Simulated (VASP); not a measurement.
Runs of VASP 6.6.1 on MgSe. The structure is that of space group F-43m (No. 216), or close to it. The cells are those of the table. 

```csv
level,cell,k mesh,cutoff (eV),gap on the mesh (eV),pressure (GPa)
PBE,"a = 4.205 Å, angles 60.0°, 2 atoms",4 × 4 × 4,600,2.63,1.2
PBE,"a = 4.192 Å, angles 61.5°, 2 atoms",4 × 4 × 4,600,2.39,(a)
r2SCAN,"a = 4.205 Å, angles 60.0°, 2 atoms",8 × 8 × 8,660,3.32,-0.2
PBE,"a = 4.198 Å, angles 60.8°, 2 atoms",4 × 4 × 4,600,2.51,(b)
PBE,"a = 4.213 Å, angles 59.2°, 2 atoms",4 × 4 × 4,600,2.65,1.8
```

Alike in all rows: task single point; potentials or basis VASP PAW PBE potentials, release 64 (Mg, Se); no spin polarisation; smearing gaussian 0.01 eV.

Task: Fill in the values left out.

Result: (a) 0.0; (b) 0.6.

Caveats: some runs use coarse meshes; the PAW data sets were made with another functional, which shifts forces and pressure a little (some runs).

A k mesh can miss the band edges, and the runs leave out spin-orbit coupling on Se.

Wall-clock times with 2 atoms in the input: PBE single point (4 runs), 5.4 to 6.6 s each; r2SCAN single point, 45 s. They ran on one MPI rank of Intel Xeon 6975P-C (Granite Rapids). Each time covers all that its run computed. The hosts were shared with other jobs, which can slow a run.
